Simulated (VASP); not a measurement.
Wanted: the native input for a VASP 6.6.1 run.

```yaml
Task: single point
Functional: LDA
Potentials_or_basis: VASP PAW LDA potentials, release 64 (Cd_sv_GW, S)
Cutoff: 630 eV
k_mesh: 10 × 10 × 6
Occupations: fermi-dirac, width 0.1 eV
Spin: no spin polarisation
Dipole_correction: no
Further_INCAR_settings: ALGO = Normal; EDIFF = 1e-06; NBANDS = 30
```

The structure of Cd2S lies in POSCAR:

```
Cd2S
1.0
    3.7986778097      0.0000000000      0.0000000000
   -1.8993389049      3.2897514840      0.0000000000
    0.0000000000      0.0000000000      5.6062453190
Cd S
2 1
Direct
    0.6666666667      0.3333333333      0.5853898080
    0.3333333333      0.6666666667      0.9284311537
    0.3333333333      0.6666666667      0.3633360383
```

One way to write it, as run:

INCAR

```
SYSTEM = Cd2S
  PREC = Accurate
  ENCUT = 630
  EDIFF = 1E-6
  ISMEAR = -1
  SIGMA = 0.1
  LREAL = .False.
  LASPH = .True.
  NELM = 120
  ALGO = Normal
  ISIF = 2
  LWAVE = .False.
  LCHARG = .True.
  GGA = CA
  LELF = .True.
  LVHAR = .True.
  NBANDS = 30
  GGA_COMPAT = .False.
```

KPOINTS

```
Automatic mesh
0
Gamma
  10 10 6
  0 0 0
```

Potentials or basis: VASP PAW LDA potentials, release 64 (Cd_sv_GW, S).

Command:

```console
$ cat potpaw_LDA.64/Cd_sv_GW/POTCAR potpaw_LDA.64/S/POTCAR > POTCAR
$ mpirun -np 1 vasp_std > vasp.out
```

Results of the run:

| Quantity | Value |
| --- | --- |
| Pressure | 0.0 GPa |
| Band gap on the k mesh | 0.20 eV (least direct gap 0.82 eV) |

Run time: 2.9 min on 1 thread of Intel(R) Xeon(R) Platinum 8259CL CPU @ 2.50GHz (Skylake/Cascade Lake) (shared host), peak memory 0.32 GiB.
